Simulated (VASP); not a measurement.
LiPr3N2:

```
Li Pr N
1.0
     5.17972    0.00000    0.00000
    -2.58986    4.48577    0.00000
     0.00000    0.00000    6.20812
Li Pr N
1 3 2
Direct
  0.00000 0.00000 0.00000
  0.52413 0.00000 0.00000
  0.00000 0.52413 0.00000
  0.47587 0.47587 0.00000
  0.33333 0.66667 0.50000
  0.66667 0.33333 0.50000
```

The cell was generated, and may not be a known phase.

- Program: VASP 6.6.1
- Task: relaxation of cell and atoms
- Functional: PBE
- Potentials or basis: VASP PAW PBE potentials, release 64 (Li_sv, Pr_3, N), 4f in core
- Cutoff: 750 eV
- k mesh: 4 × 4 × 3
- Occupations: gaussian, width 0.2 eV
- Spin: no spin polarisation

At the start: pressure 17.3 GPa; volume 24.04 Å³/atom.

Question: How do energy, volume and symmetry change on relaxing?

Answer: Over 18 steps the energy falls by 3785.8 meV/atom and the volume is 22.67 Å³/atom (-5.7 %); space group P-62m (No. 189, to 0.1 Å) before and after.

The path:
```
step  energy change (eV)  largest force (eV/Å)  pressure (GPa)  volume (Å³)
   1              0.0000                1.2068           17.32       144.25
   2            -12.2081                0.3003           -7.36       194.73
   3            -14.6320                0.5448          -10.95       211.73
   4            -15.2194                0.8023          -14.60       235.94
   5            -15.2258                0.6272          -12.00       217.60
   6            -20.3802                0.4152           -6.84       154.37
   7            -20.8420                0.5758          -10.74       165.59
   8            -22.0380                0.2469           12.71       117.98
   9            -22.4776                0.1172            1.56       131.60
  10            -22.6667                0.1523           -0.16       133.89
  11            -22.6700                0.1494            0.01       133.63
  12            -22.6699                0.1498           -0.02       133.67
  13            -22.6731                0.1410            0.04       133.68
  14            -22.6815                0.1165            0.21       133.72
  15            -22.6941                0.0771            0.50       133.79
  16            -22.7074                0.0278            0.87       133.92
  17            -22.7109                0.0289            0.56       134.50
  18            -22.7147                0.0288           -0.23       136.00
```

Final structure:
```
Li Pr N
1.0
     6.87568    0.00000    0.00000
    -3.43784    5.95451    0.00000
     0.00000    0.00000    3.32171
Li Pr N
1 3 2
Direct
  0.00000 0.00000 0.00000
  0.50942 0.00000 0.00000
  0.00000 0.50942 0.00000
  0.49058 0.49058 0.00000
  0.33333 0.66667 0.50000
  0.66667 0.33333 0.50000
```

Caveat: a cell axis changed by over 15 % at a fixed basis, so the end point is rough; the run has no spin polarisation.

The PBE cell relaxation behind this (6 atoms in its input) took 20 min (wall time) on one MPI rank of Intel Xeon Platinum 8488C (Sapphire Rapids). The command was `mpirun -np 1 vasp_std > vasp.out`. The host was shared with other jobs, which can slow a run.
